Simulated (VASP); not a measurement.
A run of VASP 6.6.1 is set up as follows.

INCAR

```
SYSTEM = CoSi2
PREC = Accurate ; ENCUT = 520
EDIFF = 1E-6 ; ISMEAR = 0
SIGMA = 0.15 ; LREAL = .False.
LASPH = .True. ; NELM = 80
ALGO = Normal ; ISIF = 2
LWAVE = .False. ; LCHARG = .False.
GGA = PS ; NBANDS = 16
```

KPOINTS

```
regular mesh
0
Gamma
  16 16 16
  0 0 0
```

File POSCAR:

```
CoSi2
1.0
    0.0000000000      2.7890666584      2.6562539604
    2.7890666584      0.0000000000      2.6562539604
    2.7890666584      2.7890666584      0.0000000000
Co Si
1 2
Direct
    0.0000000000      0.0000000000      0.0000000000
    0.2500000000      0.2500000000      0.2500000000
    0.7500000000      0.7500000000      0.7500000000
```

Potentials or basis: VASP PAW PBE potentials, release 64 (Co, Si).

Command:

```sh
$ cat potpaw_PBE.64/Co/POTCAR potpaw_PBE.64/Si/POTCAR > POTCAR
$ mpirun -np 1 vasp_std > vasp.out
```

(1) Predict the pressure.

(2) Estimate the band gap on the k mesh.

Answers

(1) -15.0 GPa.

(2) zero (an odd number of electrons rules out a gap without spin polarisation).

Caveat: the cell differs from its parent crystal (strain +0.050 along x and y, +0.000 along z); the cell stands under tension; the PAW data sets were made with another functional, which shifts forces and pressure a little; the run has no spin polarisation.

Run time: the PBEsol single point behind this (3 atoms in its input) took 6.3 min of wall time on one MPI rank of Intel Xeon 8259CL. The host was shared with other jobs.
